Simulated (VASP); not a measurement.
# SnH2 (I4/mmm) in VASP: relaxation of cell and atoms with PBE

Aim: the relaxation of cell and atoms of SnH2 with PBE.

All numbers are computed with VASP 6.6.1; they aren't measurements. Logs are shortened: lines on timing, memory, paths and dates and some standing lists are left out, and cuts for length are marked.

### 1 The cell of the first run

The structure is tetragonal, space group I4/mmm (No. 139). Conventional cell: a = 3.751 Å, b = 3.751 Å, c = 5.013 Å, α = 90.00°, β = 90.00°, γ = 90.00°. Within 3.0 Å of Sn (site symmetry 4/mmm) lie 8 H at 2.26 Å. H (site symmetry -4m2) has 4 Sn at 2.26 Å and 6 H at 2.51 to 2.65 Å within 3.0 Å.

The cell was generated, and may not be a known phase.

### 2 Relaxation of cell and atoms, PBE

File INCAR:

```
PREC     = Accurate       # precision mode
ENCUT    = 500            # plane-wave cutoff, eV
EDIFF    = 1E-7           # SCF threshold, eV
ISMEAR   = 0              # smearing method
SIGMA    = 0.15           # smearing width, eV
LREAL    = F              # projectors in reciprocal space
LASPH    = T              # aspherical terms in the spheres
NELM     = 120            # most SCF steps
ALGO     = Normal         # electronic algorithm
ISIF     = 3              # what is computed and relaxed
LWAVE    = F              # write WAVECAR
LCHARG   = F              # write CHGCAR
GGA      = PE             # functional
IBRION   = 2              # ionic algorithm
NSW      = 36             # ionic steps
EDIFFG   = -0.08          # ionic threshold
GGA_COMPAT= F            
NELMIN   = 4
```

File KPOINTS:

```
regular mesh
0
Gamma
  5 5 5
```

File POSCAR:

```
SnH2
1.0
   -1.8757001900      1.8757001900      2.5066122400
    1.8757001900     -1.8757001900      2.5066122400
    1.8757001900      1.8757001900     -2.5066122400
Sn H
1 2
Direct
    0.0000000000      0.0000000000      0.0000000000
    0.7500000000      0.2500000000      0.5000000000
    0.2500000000      0.7500000000      0.5000000000
```

Potentials or basis: VASP PAW PBE potentials, release 64 (Sn_d, H).

Launch:

```
$ cat potpaw_PBE.64/Sn_d/POTCAR potpaw_PBE.64/H/POTCAR > POTCAR
$ mpirun -np 1 vasp_std > vasp.out
```

OUTCAR:

```text
PREC = Accurate
   ENCUT = 500
   EDIFF = 1E-7
   ISMEAR = 0
   LREAL = F
   LASPH = T
   NELM = 120
   ISIF = 3
   GGA = PE
   IBRION = 2
   NSW = 36
   EDIFFG = -0.08
   NELMIN = 4

 ion  position               nearest neighbor table
   1  0.000  0.000  0.000-   2 2.26   3 2.26   2 2.26   3 2.26   2 2.26   3 2.26   2 2.26   3 2.26

   2  0.750  0.250  0.500-   1 2.26   1 2.26   1 2.26   1 2.26
   3  0.250  0.750  0.500-   1 2.26   1 2.26   1 2.26   1 2.26

  LATTYP: Found a body centered tetragonal cell.
 ALAT       =     3.7514003800
 C/A-ratio  =     1.3363608179

  Lattice vectors:

 A1 = (  -1.8757001900,   1.8757001900,   2.5066122400)
 A2 = (   1.8757001900,  -1.8757001900,   2.5066122400)
 A3 = (   1.8757001900,   1.8757001900,  -2.5066122400)

Analysis of symmetry for initial positions (statically):
=====================================================================
 Subroutine PRICEL returns:
 Original cell was already a primitive cell.

 Routine SETGRP: Setting up the symmetry group for a
 body centered tetragonal supercell.

 Subroutine GETGRP returns: Found 16 space group operations
 (whereof 16 operations were pure point group operations)
 out of a pool of 16 trial point group operations.

The static configuration has the point symmetry D_4h.

Analysis of symmetry for dynamics (positions and initial velocities):
=====================================================================
 Subroutine PRICEL returns:
 Original cell was already a primitive cell.

 Routine SETGRP: Setting up the symmetry group for a
 body centered tetragonal supercell.

 Subroutine GETGRP returns: Found 16 space group operations
 (whereof 16 operations were pure point group operations)
 out of a pool of 16 trial point group operations.

The dynamic configuration has the point symmetry D_4h.

 Subroutine INISYM returns: Found 16 space group operations
 (whereof 16 operations are pure point group operations),
 and found     1 'primitive' translations

----------------------------------------------------------------------------------------

                                     Primitive cell

  volume of cell :      35.2756

  direct lattice vectors                    reciprocal lattice vectors
    -1.875700190  1.875700190  2.506612240     0.000000000  0.266567121  0.199472416
     1.875700190 -1.875700190  2.506612240     0.266567121  0.000000000  0.199472416
     1.875700190  1.875700190 -2.506612240     0.266567121  0.266567121  0.000000000

[... 67 lines left out ...]
   NGXF,Y,Z  is equivalent  to a cutoff of  25.51, 25.51, 25.51 a.u.
 SYSTEM =  unknown system
   PREC   = accura    normal or accurate (medium, high low for compatibility)
   ISTART =      0    job   : 0-new  1-cont  2-samecut
   ICHARG =      2    charge: 1-file 2-atom 10-const
   ISPIN  =      1    spin polarized calculation?
   LNONCOLLINEAR =      F non collinear calculations
   LSORBIT =      F    spin-orbit coupling
   LASPH  =      T    aspherical Exc in radial PAW
   ENCUT  =  500.0 eV  36.75 Ry    6.06 a.u.   6.65  6.65  6.65*2*pi/ulx,y,z
   NELM   =    120;   NELMIN=  4; NELMDL= -5     # of ELM steps
   EDIFF  = 0.1E-06   stopping-criterion for ELM
   LREAL  =      F    real-space projection
   EDIFFG = -.8E-01   stopping-criterion for IOM
   NSW    =     36    number of steps for IOM
   IBRION =      2    ionic relax: 0-MD 1-quasi-New 2-CG
   NFREE  =      1    steps in history (QN), initial steepest desc. (CG)
   ISIF   =      3    stress and relaxation
   ISYM   =      2    0-nonsym 1-usesym 2-fastsym
   POTIM  = 0.5000    time-step for ionic-motion
   TEBEG  =    0.0;   TEEND  =   0.0 temperature during run
   PSTRESS=    0.0 pullay stress
   NELECT =      16.0000    total number of electrons
   NUPDOWN=      -1.0000    fix difference up-down
   EMIN   =  10.00;   EMAX   =-10.00  energy-range for DOS
   EFERMI =   0.00;   METHOD = LEGACY
   ISMEAR =     0;   SIGMA  =   0.15  broadening in eV -4-tet -1-fermi 0-gaus
   EFERMI_NEDOS =   21; number of points for ismear=-14 and -15
   IALGO  =     38    algorithm
   IMIX   =      4    mixing-type and parameters
     AMIX     =   0.40;   BMIX     =  1.00
     AMIX_MAG =   1.60;   BMIX_MAG =  1.00
  volume/ion in A,a.u.               =      11.76        79.35
  Fermi-wavevector in a.u.,A,eV,Ry     =   1.257834  2.376963 21.526425  1.582148
  Thomas-Fermi vector in A             =   2.391474
   LORBIT       =      0    0 simple, 1 ext, 2 COOP (PROOUT), +10 PAW based schemes
   GGA     = PE    functional components
   LHFCALC =     F    Hartree Fock is set to
   AEXX    =    0.0000 exact exchange contribution
   IVDW    =     0    specifies the selected vdW correction
   LEPSILON=     F    determine dielectric tensor
   LRPA    =     F    only Hartree local field effects (RPA)
 conjugate gradient relaxation of ions
 non-spin polarized calculation
 Gauss-broadening in eV      SIGMA  =   0.15
  energy-cutoff  :      500.00
  volume of cell :       35.28
 maximum number of plane-waves:       925
   NGX = 13   NGY = 13   NGZ = 13

--------------------------------------- Ionic step        1  -------------------------------------------

 number of electron      16.0000006 magnetization

 Free energy of the ion-electron system (eV)
  ---------------------------------------------------
  ext. energy  EPLUGINS =         0.00000000
  ---------------------------------------------------
  free energy    TOTEN  =        -9.10018551 eV

  energy without entropy =       -9.09697203  energy(sigma->0) =       -9.09857877

 E-fermi :   6.5819     XC(G=0): -10.0476

 val. band max:        6.4438503287   @ k =  -0.4000  -0.4000   0.2000
 cond. band min:       6.9577743977   @ k =  -0.4000  -0.4000   0.4000
 fundamental gap:      0.5139240690
 Fermi energy:         6.5818604047

 k-point     1 :       0.0000    0.0000    0.0000
  band No.  band energies     occupation
      1     -15.2074      2.00000
      2     -15.2074      2.00000
      3     -15.1830      2.00000
      4     -15.1631      2.00000
      5     -15.1562      2.00000
      6      -5.4191      2.00000
      7       5.5956      2.00000
      8      11.5526      0.00000
      9      11.5526      0.00000
     10      11.5690      0.00000
     11      12.3735      0.00000
     12      14.8666      0.00000
[... 400 lines left out ...]
--------------------------------------- Ionic step        5  -------------------------------------------

 number of electron      16.0000000 magnetization

 Free energy of the ion-electron system (eV)
  ---------------------------------------------------
  ext. energy  EPLUGINS =         0.00000000
  ---------------------------------------------------
  free energy    TOTEN  =        -9.12737517 eV

  energy without entropy =       -9.12387287  energy(sigma->0) =       -9.12562402

 E-fermi :   6.0668     XC(G=0):  -9.8409

 val. band max:        5.9049283130   @ k =  -0.4000  -0.4000   0.2000
 cond. band min:       6.6298542946   @ k =  -0.2000   0.2000   0.0000
 fundamental gap:      0.7249259817
 Fermi energy:         6.0668233227

 k-point     1 :       0.0000    0.0000    0.0000
  band No.  band energies     occupation
      1     -15.6966      2.00000
      2     -15.6966      2.00000
      3     -15.6910      2.00000
      4     -15.6637      2.00000
      5     -15.6613      2.00000
      6      -5.5422      2.00000
      7       5.1338      2.00000
      8      10.8051      0.00000
      9      10.8051      0.00000
     10      10.8176      0.00000
     11      11.4522      0.00000
     12      14.2205      0.00000
[... 283 lines left out ...]
  FREE ENERGIE OF THE ION-ELECTRON SYSTEM (eV)
  ---------------------------------------------------
  free  energy   TOTEN  =        -9.1273751706 eV

  energy  without entropy=       -9.1238728701  energy(sigma->0) =       -9.12562402

 reached required accuracy - stopping structural energy minimisation
```

It used 49 s of CPU time on 1 thread of Intel Xeon 8481C (shared host).

What came out:

| Item | Value |
| --- | --- |
| Free energy | -9.1274 eV |
| Relaxed volume | 12.32 Å³/atom |
| Relaxed cell | a = 3.729 Å, b = 3.729 Å, c = 3.729 Å, α = 119.48°, β = 119.48°, γ = 90.90° |
| Space group after relaxing (to 0.1 Å) | I4/mmm (No. 139) |
| Energy gained by relaxing | 9.1 meV/atom |
| Ionic steps | 5 |
| Pressure after relaxing | -0.4 GPa |
| Band gap on the k mesh | zero (bands 8 and 9 overlap by 4.98 eV) |

Step by step:
| step | energy change (eV) | largest force (eV/Å) | pressure (GPa) | volume (Å³) |
| --- | --- | --- | --- | --- |
| 1 | 0.0000 | 0.0000 | 2.55 | 35.28 |
| 2 | -0.0183 | 0.0000 | 0.74 | 36.24 |
| 3 | -0.0235 | 0.0000 | -1.03 | 37.32 |
| 4 | -0.0237 | 0.0000 | -0.74 | 37.16 |
| 5 | -0.0272 | 0.0000 | -0.44 | 36.96 |

Final structure:
```
Sn H
1.0
    -1.87924    1.87924    2.61632
     1.87924   -1.87924    2.61632
     1.87924    1.87924   -2.61632
Sn H
1 2
Direct
  0.00000 0.00000 0.00000
  0.75000 0.25000 0.50000
  0.25000 0.75000 0.50000
```

Caveat: the k points lie up to 0.41 Å⁻¹ apart in the final cell, too coarse for converged energies and pressures of a metal; spin-orbit coupling is left out, which moves the levels of the heavy elements.

The gap in the log of VASP goes by the Fermi energy; the results here count the filled bands.